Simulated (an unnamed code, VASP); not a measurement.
# One calculation of BaS, two programs

```
Ba S
1.0
     0.00000    3.21470    3.21470
     3.21470    0.00000    3.21470
     3.21470    3.21470    0.00000
Ba S
1 1
Direct
  0.00000 0.00000 0.00000
  0.50000 0.50000 0.50000
```

Alike in both runs: functional PBE; k mesh 8 × 8 × 8; occupations gaussian, width 0.02 eV; no spin polarisation.

The unnamed code relaxed the structure, and its values are those at the end. VASP's run is a single point on that final structure, the one shown.

|  | VASP | unnamed code |
| --- | --- | --- |
| version | VASP 6.6.1 | unnamed code |
| potentials or method | VASP PAW PBE potentials, release 64 (Ba_sv, S) | scalar-relativistic, plane waves, PAW |
| plane-wave cutoff (eV) | 500 | 420 |
| valence electrons in the cell | 16 | 16 |

VASP gave:

- gap on the k mesh at the Fermi level (eV): 2.14
- least direct gap on the mesh (eV): 2.29
- pressure (GPa): 0.5

Q: What did the unnamed code give for the same quantities?

A: gap on the k mesh at the Fermi level (eV): 2.23; least direct gap on the mesh (eV): 2.35; pressure (GPa): 0.0.

Neither program's run includes spin-orbit coupling.

Cost of the runs:

|  | unnamed code | VASP |
| --- | --- | --- |
| wall time | 2.8 s | not given |
| run on | 2 threads | 1 core |
| processor | AMD EPYC 7R13 (Zen 3) | Intel Xeon 8259CL |
| launch command | `dft run input.yaml --threads 2 --pin off --max-ram 20480MiB --backend cpu --events-out ev --progress --plain --runs-dir out` | `mpirun -np 1 vasp_std > vasp.out` |

Each time is that of a single run on a shared host, so it is rough. The unnamed code's time covers its whole relaxation, of 4 steps. The unnamed code was a development build. These times show the scale of the cost.
